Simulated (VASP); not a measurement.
Crystal: CaGe4N.

```xyz
6
Lattice="4.0693 0.0000 0.0000 -2.0347 3.5241 0.0000 0.0000 0.0000 7.9884" Properties=species:S:1:pos:R:3 pbc="T T T"
Ca    0.0000    0.0000    0.0000
Ge    0.0000    2.3494    0.0000
Ge    2.0347    1.1747    0.0000
Ge    0.0000    2.3494    3.9942
Ge    2.0347    1.1747    3.9942
N     0.0000    0.0000    3.9942
```

The cell was generated, and may not be a known phase.

| Quantity | Value |
| --- | --- |
| Program | VASP 6.6.1 |
| Task | relaxation of cell and atoms |
| Functional | PBE |
| Potentials or basis | VASP PAW PBE potentials, release 64 (Ca_sv, Ge_d, N) |
| Cutoff | 600 eV |
| k mesh | 6 × 6 × 2 |
| Occupations | gaussian, width 0.1 eV |
| Spin | no spin polarisation |

At the start: pressure 36.8 GPa; volume 19.09 Å³/atom.

Task: How do energy, volume and symmetry change on relaxing?

Result: Over 20 steps the energy falls by 1593.3 meV/atom and the volume is 19.22 Å³/atom (+0.7 %); space group P6/mmm (No. 191, to 0.1 Å) before and after.

The path:
```
step  energy change (eV)  largest force (eV/Å)  pressure (GPa)  volume (Å³)
   1              0.0000                0.0000           36.76       114.56
   2             -4.0628                0.0000           -8.75       197.61
   3             -5.6114                0.0000           -1.39       157.03
   4             -5.6162                0.0000           -2.25       159.66
   5             -5.6170                0.0000           -2.02       158.69
   6             -5.8700                0.0000           -2.24       152.53
   7             -6.9298                0.0000           -3.11       133.81
   8             -8.4098                0.0000           21.00        95.28
   9             -7.7198                0.0000           -2.59       122.55
  10             -8.7914                0.0000            2.00       109.01
  11             -9.1045                0.0000            8.21       102.16
  12             -9.1616                0.0000           10.03       101.70
  13             -9.1620                0.0000            9.92       101.72
  14             -9.2874                0.0000            7.95       103.89
  15             -9.5142                0.0000            2.88       110.58
  16             -9.4476                0.0000           -3.91       124.73
  17             -9.5590                0.0000           -0.45       116.36
  18             -9.5596                0.0000           -0.27       115.77
  19             -9.5593                0.0000           -0.02       115.32
  20             -9.5596                0.0000            0.14       115.31
```

Final structure:
```
CELL_PARAMETERS angstrom
5.20177 0.00000 0.00000
-2.60089 4.50487 0.00000
0.00000 0.00000 4.92081
ATOMIC_POSITIONS crystal
Ca 0.00000 0.00000 0.00000
Ge 0.33333 0.66667 0.00000
Ge 0.66667 0.33333 0.00000
Ge 0.33333 0.66667 0.50000
Ge 0.66667 0.33333 0.50000
N 0.00000 0.00000 0.50000
```

Caveat: the k points lie up to 0.64 Å⁻¹ apart in the final cell, too coarse for converged energies and pressures of a metal; a cell axis changed by over 15 % at a fixed basis, so the end point is rough; an odd number of electrons without spin polarisation forces a metal; a magnetic or distorted state may lie lower.

Timing: the PBE cell relaxation behind this (6 atoms in its input) needed 29 min on one MPI rank of virtual AMD Turin. Command: `mpirun -np 1 vasp_std > vasp.out`. The host was shared with other jobs, which can slow a run.
